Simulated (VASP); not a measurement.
Set up this calculation in VASP 6.6.1, as the native input.

```
Task                   : single point
Functional             : PBE
Potentials or basis    : VASP PAW PBE potentials, release 64 (Er_3, Sc_sv, Sb), 4f in core
Cutoff                 : 500 eV
k mesh                 : 6 × 6 × 6
Occupations            : gaussian, width 0.1 eV
Spin                   : collinear spin
Starting moments       : [0.0, 1.0, 1.0, 0.0, 0.0, 0.0] μB
Dipole correction      : no
Further INCAR settings : ALGO = Normal; EDIFF = 1e-06; NBANDS = 36
```

The structure of ErSc2Sb3 lies in POSCAR:

```
ErSc2Sb3
1.0
   -2.1108092565      2.9956120671      6.3283744663
    2.1108092565     -2.9956120671      6.3283744663
    2.1108092565      2.9956120671     -6.3283744663
Er Sc Sb
1 2 3
Direct
    0.0000000000      0.5000000000      0.5000000000
    0.6646095740      0.1646095740      0.5000000000
    0.3353904260      0.8353904260      0.5000000000
    0.1733913763      0.1733913763      1.0000000000
    0.8266086237      0.8266086237      1.0000000000
    0.5000000000      0.5000000000      1.0000000000
```

The cell was generated, and may not be a known phase.

One way to write it, as run:

INCAR

```
SYSTEM = ErSc2Sb3
PREC = Accurate
ENCUT = 500
EDIFF = 1E-6
ISMEAR = 0
SIGMA = 0.1
LREAL = .FALSE.
LASPH = .TRUE.
NELM = 200
ALGO = Normal
ISIF = 2
LWAVE = .FALSE.
LCHARG = .FALSE.
ISPIN = 2
MAGMOM = 0 1 1 0 0 0
LORBIT = 11
LMAXMIX = 6
GGA = PE
NBANDS = 36
GGA_COMPAT = .FALSE.
```

KPOINTS

```
regular mesh
0
G
  6 6 6
  0 0 0
```

Potentials or basis: VASP PAW PBE potentials, release 64 (Er_3, Sc_sv, Sb), 4f in core.

Launch:

```console
$ cat potpaw_PBE.64/Er_3/POTCAR potpaw_PBE.64/Sc_sv/POTCAR potpaw_PBE.64/Sb/POTCAR > POTCAR
$ mpirun -np 1 vasp_std > vasp.out
```

Results of the run:

```json
{"Pressure": "0.2 GPa", "Largest force": "0.021 eV/Å", "Band gap on the k mesh": "zero (filled and empty bands overlap)", "Net moment": "0.00 μB per cell", "Valence electrons inside the program's atomic spheres": "Er 8.18; Sc 9.31; Sb 2.57, 2.58 (each value once)"}
```

Caveat: the magnetic or orbital state may not be the lowest; the moments typed at the start vanished in this run; spin-orbit coupling is left out, which moves the levels of the heavy elements; the 4f electrons are frozen in the core, so they carry no moment and show no levels.

Run time: 8.7 min on 1 thread of Intel(R) Xeon(R) 6975P-C (Granite Rapids), with other jobs on the host, peak memory 0.75 GiB.
